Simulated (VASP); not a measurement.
# Cu3N (Pm-3m) in VASP: settings compared

The runs below take Cu3N through single point, with r2SCAN, HSE06.

Everything below comes from runs of VASP 6.6.1. Logs are shortened: lines on timing, memory, paths and dates and some standing lists are left out, and cuts for length are marked.

## 1. The cell of the first run

The structure is cubic, space group Pm-3m (No. 221). The conventional cell has a = 3.789 Å, b = 3.789 Å, c = 3.789 Å, α = 90.00°, β = 90.00°, γ = 90.00°. Cu (site symmetry 4/mmm) has 2 N at 1.89 Å within 2.5 Å. N (site symmetry m-3m) has 6 Cu at 1.89 Å within 2.5 Å.

## 2. Single point, r2SCAN

Contents of POSCAR:

```
Cu3N
1.0
    3.7893700930      0.0000000000      0.0000000000
    0.0000000000      3.7893700930      0.0000000000
    0.0000000000      0.0000000000      3.7893700930
Cu N
3 1
Direct
    0.5000000000      0.0000000000      0.0000000000
    0.0000000000      0.5000000000      0.0000000000
    0.0000000000      0.0000000000      0.5000000000
    0.0000000000      0.0000000000      0.0000000000
```

Contents of INCAR.step1:

```
PREC     = Accurate       # precision mode
ENCUT    = 900            # plane-wave cutoff, eV
ISMEAR   = -1             # smearing method
SIGMA    = 0.02           # smearing width, eV
LREAL    = False          # projectors in reciprocal space
LASPH    = True           # aspherical terms in the spheres
NELM     = 120            # most SCF steps
NBANDS   = 39             # bands
GGA      = PE             # functional
ALGO     = Normal         # electronic algorithm
EDIFF    = 1E-5           # SCF threshold, eV
LWAVE    = True           # write WAVECAR
LCHARG   = False          # write CHGCAR
GGA_COMPAT= False
```

Contents of INCAR.step2:

```
PREC     = Accurate       # precision mode
ENCUT    = 900            # plane-wave cutoff, eV
EDIFF    = 1E-6           # SCF threshold, eV
ISMEAR   = -1             # smearing method
SIGMA    = 0.02           # smearing width, eV
LREAL    = False          # projectors in reciprocal space
LASPH    = True           # aspherical terms in the spheres
NELM     = 120            # most SCF steps
ALGO     = Normal         # electronic algorithm
ISIF     = 2              # what is computed and relaxed
LWAVE    = False          # write WAVECAR
LCHARG   = False          # write CHGCAR
METAGGA  = R2SCAN         # meta-GGA
LMIXTAU  = True         
NBANDS   = 39             # bands
ISTART   = 1            
GGA_COMPAT= False
```

Contents of KPOINTS:

```
regular mesh
0
Gamma
  6 6 6
```

Potentials or basis: VASP PAW PBE potentials, release 64 (Cu_sv_GW, N).

Started as:

```sh
$ cat potpaw_PBE.64/Cu_sv_GW/POTCAR potpaw_PBE.64/N/POTCAR > POTCAR
$ cp INCAR.step1 INCAR
$ mpirun -np 1 vasp_std > vasp.out
$ cp INCAR.step2 INCAR
$ mpirun -np 1 vasp_std > vasp.out
```

OUTCAR:

```text
PREC = Accurate
   ENCUT = 900
   EDIFF = 1E-6
   ISMEAR = -1
   LREAL = False
   LASPH = True
   NELM = 120
   ISIF = 2
   METAGGA = R2SCAN
   ISTART = 1

 ion  position               nearest neighbor table
   1  0.500  0.000  0.000-   4 1.89   4 1.89
   2  0.000  0.500  0.000-   4 1.89   4 1.89
   3  0.000  0.000  0.500-   4 1.89   4 1.89
   4  0.000  0.000  0.000-   1 1.89   2 1.89   3 1.89   3 1.89   2 1.89   1 1.89

  LATTYP: Found a simple cubic cell.
 ALAT       =     3.7893700930

  Lattice vectors:

 A1 = (   3.7893700930,   0.0000000000,   0.0000000000)
 A2 = (   0.0000000000,   3.7893700930,   0.0000000000)
 A3 = (   0.0000000000,   0.0000000000,   3.7893700930)

Analysis of symmetry for initial positions (statically):
=====================================================================
 Subroutine PRICEL returns:
 Original cell was already a primitive cell.

 Routine SETGRP: Setting up the symmetry group for a
 simple cubic supercell.

 Subroutine GETGRP returns: Found 48 space group operations
 (whereof 48 operations were pure point group operations)
 out of a pool of 48 trial point group operations.

The static configuration has the point symmetry O_h .

Analysis of symmetry for dynamics (positions and initial velocities):
=====================================================================
 Subroutine PRICEL returns:
 Original cell was already a primitive cell.

 Routine SETGRP: Setting up the symmetry group for a
 simple cubic supercell.

 Subroutine GETGRP returns: Found 48 space group operations
 (whereof 48 operations were pure point group operations)
 out of a pool of 48 trial point group operations.

The dynamic configuration has the point symmetry O_h .

 Subroutine INISYM returns: Found 48 space group operations
 (whereof 48 operations are pure point group operations),
 and found     1 'primitive' translations

----------------------------------------------------------------------------------------

                                     Primitive cell

  volume of cell :      54.4128

[... 79 lines left out ...]
   ISTART =      1    job   : 0-new  1-cont  2-samecut
   ICHARG =      0    charge: 1-file 2-atom 10-const
   ISPIN  =      1    spin polarized calculation?
   LNONCOLLINEAR =      F non collinear calculations
   LSORBIT =      F    spin-orbit coupling
   LASPH  =      T    aspherical Exc in radial PAW
   ENCUT  =  900.0 eV  66.15 Ry    8.13 a.u.   9.27  9.27  9.27*2*pi/ulx,y,z
   NELM   =    120;   NELMIN=  2; NELMDL=  0     # of ELM steps
   EDIFF  = 0.1E-05   stopping-criterion for ELM
   LREAL  =      F    real-space projection
   EDIFFG = 0.1E-04   stopping-criterion for IOM
   NSW    =      0    number of steps for IOM
   IBRION =     -1    ionic relax: 0-MD 1-quasi-New 2-CG
   NFREE  =      0    steps in history (QN), initial steepest desc. (CG)
   ISIF   =      2    stress and relaxation
   ISYM   =      2    0-nonsym 1-usesym 2-fastsym
   POTIM  = 0.5000    time-step for ionic-motion
   TEBEG  =    0.0;   TEEND  =   0.0 temperature during run
   PSTRESS=    0.0 pullay stress
   NELECT =      62.0000    total number of electrons
   NUPDOWN=      -1.0000    fix difference up-down
   EMIN   =  10.00;   EMAX   =-10.00  energy-range for DOS
   EFERMI =   0.00;   METHOD = LEGACY
   ISMEAR =    -1;   SIGMA  =   0.02  broadening in eV -4-tet -1-fermi 0-gaus
   EFERMI_NEDOS =   21; number of points for ismear=-14 and -15
   IALGO  =     38    algorithm
   IMIX   =      4    mixing-type and parameters
     AMIX     =   0.40;   BMIX     =  1.00
     AMIX_MAG =   1.60;   BMIX_MAG =  1.00
  volume/ion in A,a.u.               =      13.60        91.80
  Fermi-wavevector in a.u.,A,eV,Ry     =   1.709904  3.231250 39.780324  2.923771
  Thomas-Fermi vector in A             =   2.788302
   LORBIT       =      0    0 simple, 1 ext, 2 COOP (PROOUT), +10 PAW based schemes
   METAGGA = R2SCAN    functional components
   LHFCALC =     F    Hartree Fock is set to
   AEXX    =    0.0000 exact exchange contribution
   IVDW    =     0    specifies the selected vdW correction
   LEPSILON=     F    determine dielectric tensor
   LRPA    =     F    only Hartree local field effects (RPA)
 non-spin polarized calculation
  energy-cutoff  :      900.00
  volume of cell :       54.41
 maximum number of plane-waves:      3362
 NGX is ok and might be reduce to    40

 number of electron      61.9999982 magnetization

 Free energy of the ion-electron system (eV)
  ---------------------------------------------------
  ext. energy  EPLUGINS =         0.00000000
  ---------------------------------------------------
  free energy    TOTEN  =       -40.96548755 eV

  energy without entropy =      -40.96544721  energy(sigma->0) =      -40.96546738

 E-fermi :   5.0993     XC(G=0): -12.0075

 val. band max:        4.9967083448   @ k =   0.5000   0.5000   0.5000
 cond. band min:       5.2018891147   @ k =   0.5000   0.5000   0.0000
 fundamental gap:      0.2051807699
 Fermi energy:         5.0992840791

 k-point     1 :       0.0000    0.0000    0.0000
  band No.  band energies     occupation
      1    -111.4885      2.00000
      2    -111.4811      2.00000
      3    -111.4811      2.00000
      4     -67.4963      2.00000
      5     -67.4963      2.00000
      6     -67.4963      2.00000
[... 829 lines left out ...]
     38      13.6601      0.00000
     39      16.4637      0.00000

------------------------ aborting loop because EDIFF is reached ----------------------------------------

  FORCE on cell =-STRESS in cart. coord.  units (eV):
  Direction    XX          YY          ZZ          XY          YZ          ZX
  --------------------------------------------------------------------------------------
  -------------------------------------------------------------------------------------
  Total       -0.1265129     -0.1265129     -0.1265129      0.0000000      0.0000000      0.0000000
  in kB       -3.7251545     -3.7251545     -3.7251545      0.0000000      0.0000000      0.0000000
  external PRESSURE =      -3.7251545 kB  Pullay stress =       0.0000000 kB

 VOLUME and BASIS-vectors are now :
 -----------------------------------------------------------------------------
  energy-cutoff  :      900.00
  volume of cell :       54.41
      direct lattice vectors                 reciprocal lattice vectors
     3.789370093  0.000000000  0.000000000     0.263896103  0.000000000  0.000000000
     0.000000000  3.789370093  0.000000000     0.000000000  0.263896103  0.000000000
     0.000000000  0.000000000  3.789370093     0.000000000  0.000000000  0.263896103

 POSITION                                       TOTAL-FORCE (eV/Angst)
 -----------------------------------------------------------------------------------
      1.89469      0.00000      0.00000         0.000000      0.000000      0.000000
      0.00000      1.89469      0.00000         0.000000      0.000000      0.000000
      0.00000      0.00000      1.89469         0.000000      0.000000      0.000000
      0.00000      0.00000      0.00000         0.000000      0.000000      0.000000
 -----------------------------------------------------------------------------------
    total drift:                               -0.000000     -0.000000     -0.000000

  FREE ENERGIE OF THE ION-ELECTRON SYSTEM (eV)
  ---------------------------------------------------
  free  energy   TOTEN  =       -40.9654875477 eV

  energy  without entropy=      -40.9654472103  energy(sigma->0) =      -40.96546738
```

Run time: 5.2 min. Hardware: 1 thread of AMD EPYC 9R45 (Zen 5), shared host; peak memory 0.28 GiB.

What came out:

```
Free energy            : -40.9655 eV
Pressure               : -0.4 GPa
Band gap on the k mesh : 0.21 eV (least direct gap 0.80 eV)
```

Caveat: semilocal functionals underestimate gaps, and a narrow one can read as zero; the PAW data sets were made with another functional, which shifts forces and pressure a little. A k mesh can miss the band edges.

## 3. Single point, HSE06

POSCAR is that of step 2.

Contents of INCAR.step1:

```
ALGO = Normal
EDIFF = 1E-5
ENCUT = 520
GGA = PE
GGA_COMPAT = False
ISIF = 2
ISMEAR = -1
LASPH = True
LCHARG = False
LREAL = False
LWAVE = True
NBANDS = 27
NELM = 120
PREC = Accurate
SIGMA = 0.02
```

Contents of INCAR.step2:

```
ALGO = Normal
EDIFF = 1E-6
ENCUT = 520
GGA = PE
GGA_COMPAT = False
HFSCREEN = 0.2079
ISIF = 2
ISMEAR = -1
ISTART = 1
LASPH = True
LCHARG = False
LHFCALC = True
LREAL = False
LWAVE = False
NBANDS = 27
NELM = 120
PREC = Accurate
PRECFOCK = Normal
SIGMA = 0.02
```

Contents of KPOINTS:

```
k-points
0
Gamma
  4 4 4
```

Potentials or basis: VASP PAW PBE potentials, release 64 (Cu, N).

Started as:

```sh
$ cat potpaw_PBE.64/Cu/POTCAR potpaw_PBE.64/N/POTCAR > POTCAR
$ cp INCAR.step1 INCAR
$ mpirun -np 1 vasp_std > vasp.out
$ cp INCAR.step2 INCAR
$ mpirun -np 1 vasp_std > vasp.out
```

Wall time 51 min (1 thread of Oxide Virtual Turin-like, shared host); peak memory 0.25 GiB.

Results (log left out):

| Property | Result |
| --- | --- |
| Free energy | -20.4147 eV |
| Pressure | 3.8 GPa |
| Band gap on the k mesh | 0.90 eV (least direct gap 1.63 eV) |

Levels at points of the mesh, in eV from the valence-band top:
```tsv
k point	band 16	band 17	band 18	band 19	band 20	band 21	band 22	band 23
(0.00, 0.00, 0.00)	-2.72	-2.72	-2.72	-2.62	2.37	6.98	6.98	8.17
(0.50, 0.00, 0.00)	-2.80	-2.72	-1.87	-1.87	3.12	4.66	8.66	8.66
(0.50, 0.50, 0.00)	-2.68	-1.42	-1.42	-0.95	0.90	5.41	6.46	6.46
(0.50, 0.50, 0.50)	-2.72	0.00	0.00	0.00	1.77	1.77	1.77	7.12
```

Caveat: the cell stands under pressure; the PAW data sets were made with another functional, which shifts forces and pressure a little. A k mesh can miss the band edges.
